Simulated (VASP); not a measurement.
# Al (I4/mmm) in VASP: further runs

Runs on Al. Level: LDA. Tasks: electric field gradients.

All numbers are computed with VASP 6.6.1; they aren't measurements. Logs are shortened: lines on timing, memory, paths and dates and some standing lists are left out, and cuts for length are marked.

## (1) The cell of the first run

The structure is tetragonal, space group I4/mmm (No. 139). The conventional cell has a = 2.834 Å, b = 2.834 Å, c = 4.048 Å, α = 90.00°, β = 90.00°, γ = 90.00°. Al (site symmetry 4/mmm) has 12 Al at 2.83 to 2.85 Å within 3.7 Å.

## (2) Electric field gradients, LDA (equal xx and yy strain of -1 %)

Input file INCAR:

```
PREC = Accurate
ENCUT = 400
EDIFF = 1E-8
ISMEAR = -1
SIGMA = 0.03
LREAL = F
LASPH = T
NELM = 120
ALGO = Normal
ISIF = 2
LWAVE = F
LCHARG = F
GGA = CA
LEFG = T
NBANDS = 8
GGA_COMPAT = F
```

Input file KPOINTS:

```
regular mesh
0
Gamma
  17 17 17
```

Input file POSCAR:

```
Al
1.0
    0.0000000000      2.0037402000      2.0239800000
    2.0037402000      0.0000000000      2.0239800000
    2.0037402000      2.0037402000      0.0000000000
Al
1
Direct
    0.0000000000      0.0000000000      0.0000000000
```

Potentials or basis: VASP PAW LDA potentials, release 64 (Al).

Run with:

```
> cat potpaw_LDA.64/Al/POTCAR > POTCAR
> mpirun -np 1 vasp_std > vasp.out
```

OUTCAR:

```text
PREC = Accurate
   ENCUT = 400
   EDIFF = 1E-8
   ISMEAR = -1
   LREAL = F
   LASPH = T
   NELM = 120
   ISIF = 2
   GGA = CA

 ion  position               nearest neighbor table
   1  0.000  0.000  0.000-

  LATTYP: Found a body centered tetragonal cell.
 ALAT       =     2.8337165663
 C/A-ratio  =     1.4284985479

  Lattice vectors:

 A1 = (  -2.0037402000,   0.0000000000,   2.0239800000)
 A2 = (   2.0037402000,   0.0000000000,   2.0239800000)
 A3 = (   0.0000000000,   2.0037402000,  -2.0239800000)

Analysis of symmetry for initial positions (statically):
=====================================================================
 Subroutine PRICEL returns:
 Original cell was already a primitive cell.

 Routine SETGRP: Setting up the symmetry group for a
 body centered tetragonal supercell.

 Subroutine GETGRP returns: Found 16 space group operations
 (whereof 16 operations were pure point group operations)
 out of a pool of 16 trial point group operations.

The static configuration has the point symmetry D_4h.

Analysis of symmetry for dynamics (positions and initial velocities):
=====================================================================
 Subroutine PRICEL returns:
 Original cell was already a primitive cell.

 Routine SETGRP: Setting up the symmetry group for a
 body centered tetragonal supercell.

 Subroutine GETGRP returns: Found 16 space group operations
 (whereof 16 operations were pure point group operations)
 out of a pool of 16 trial point group operations.

The dynamic configuration has the point symmetry D_4h.

 Subroutine INISYM returns: Found 16 space group operations
 (whereof 16 operations are pure point group operations),
 and found     1 'primitive' translations

----------------------------------------------------------------------------------------

                                     Primitive cell

  volume of cell :      16.2525

  direct lattice vectors                    reciprocal lattice vectors
     0.000000000  2.003740200  2.023980000    -0.249533348  0.249533348  0.247038014
     2.003740200  0.000000000  2.023980000     0.249533348 -0.249533348  0.247038014
     2.003740200  2.003740200  0.000000000     0.249533348  0.249533348 -0.247038014

  length of vectors
[... 120 lines left out ...]
  ---------------------------------------------------
  ext. energy  EPLUGINS =         0.00000000
  ---------------------------------------------------
  free energy    TOTEN  =        -4.19143452 eV

  energy without entropy =       -4.19011047  energy(sigma->0) =       -4.19077250

 E-fermi :   7.9598     XC(G=0): -10.3997

 val. band max:        7.9510660833   @ k =  -0.4118   0.3529   0.1765
 cond. band min:       7.9626109418   @ k =  -0.2353   0.4706   0.2941
 fundamental gap:      0.0115448585
 Fermi energy:         7.9597964388

 k-point     1 :       0.0000    0.0000    0.0000
  band No.  band energies     occupation
      1      -3.2553      2.00000
      2      20.5324      0.00000
      3      20.6428      0.00000
      4      20.6428      0.00000
      5      22.0289      0.00000
      6      22.0289      0.00000
      7      22.0578      0.00000
      8      24.6750      0.00000
[... 243 lines left out ...]
 k-point    24 :      -0.1176    0.0588    0.0000
  band No.  band energies     occupation
      1      -2.6527      2.00000
      2      15.8009      0.00000
      3      17.7749      0.00000
      4      20.7569      0.00000
      5      22.7834      0.00000
      6      23.2468      0.00000
      7      24.4949      0.00000
      8      24.5413      0.00000

 [... further k-points ...]

------------------------ aborting loop because EDIFF is reached ----------------------------------------

  FORCE on cell =-STRESS in cart. coord.  units (eV):
  Direction    XX          YY          ZZ          XY          YZ          ZX
  --------------------------------------------------------------------------------------
  -------------------------------------------------------------------------------------
  Total       -0.2295775     -0.2295775     -0.2171083      0.0000000     -0.0000000      0.0000000
  in kB      -22.6318897    -22.6318897    -21.4026752      0.0000000     -0.0000000      0.0000000
  external PRESSURE =     -22.2221515 kB  Pullay stress =       0.0000000 kB

 VOLUME and BASIS-vectors are now :
 -----------------------------------------------------------------------------
  energy-cutoff  :      400.00
  volume of cell :       16.25
      direct lattice vectors                 reciprocal lattice vectors
     0.000000000  2.003740200  2.023980000    -0.249533348  0.249533348  0.247038014
     2.003740200  0.000000000  2.023980000     0.249533348 -0.249533348  0.247038014
     2.003740200  2.003740200  0.000000000     0.249533348  0.249533348 -0.247038014

 POSITION                                       TOTAL-FORCE (eV/Angst)
 -----------------------------------------------------------------------------------
      0.00000      0.00000      0.00000         0.000000      0.000000      0.000000
 -----------------------------------------------------------------------------------
    total drift:                                0.000000     -0.000000     -0.000000

  FREE ENERGIE OF THE ION-ELECTRON SYSTEM (eV)
  ---------------------------------------------------
  free  energy   TOTEN  =        -4.1914345182 eV

  energy  without entropy=       -4.1901104737  energy(sigma->0) =       -4.19077250

 Electric field gradients (V/A^2)
---------------------------------------------------------------------
 ion       V_xx      V_yy      V_zz      V_xy      V_xz      V_yz
---------------------------------------------------------------------
   1      -0.308    -0.308     0.616    -0.000     0.000     0.000
---------------------------------------------------------------------

 Electric field gradients after diagonalization (V/A^2)
 (convention: |V_zz| > |V_xx| > |V_yy|)
----------------------------------------------------------------------
 ion       V_xx      V_yy      V_zz     asymmetry (V_yy - V_xx)/ V_zz
----------------------------------------------------------------------
   1      -0.308    -0.308     0.616       0.000
----------------------------------------------------------------------

           NMR quadrupolar parameters

 Cq : quadrupolar parameter    Cq=e*Q*V_zz/h
 eta: asymmetry parameters     (V_yy - V_xx)/ V_zz
 Q  : nuclear electric quadrupole moment in mb (millibarn)
----------------------------------------------------------------------
 ion       Cq(MHz)       eta       Q (mb)
----------------------------------------------------------------------
   1       0.001       0.000       1.000
----------------------------------------------------------------------
```

Wall time 24 s (1 thread of Intel Xeon (Emerald Rapids), shared host); peak memory 0.14 GiB.

What came out:

- Free energy: -4.1914 eV
- Pressure: -2.2 GPa
- Band gap on the k mesh: zero (an odd number of electrons rules out a gap without spin polarisation)
- Largest electric field gradient by atom: Al +0.6 V/Å²

Stress tensor (GPa, compression positive):
```
-2.26  0.00  0.00
 0.00 -2.26  0.00
 0.00  0.00 -2.14
```

Electric field gradients, principal values (V/Å²):
```tsv
atom	least	middle	greatest (by size)
1 Al	-0.308	-0.308	0.616
```

Caveat: the cell differs from its parent crystal (equal xx and yy strain of -1 %); without QUAD_EFG the Cq values of the log hold for a quadrupole moment of 1 mb, not for the nuclei.

(Part 1 of 2 ends here.)

The gap in the log of VASP goes by the Fermi energy; the results here count the filled bands.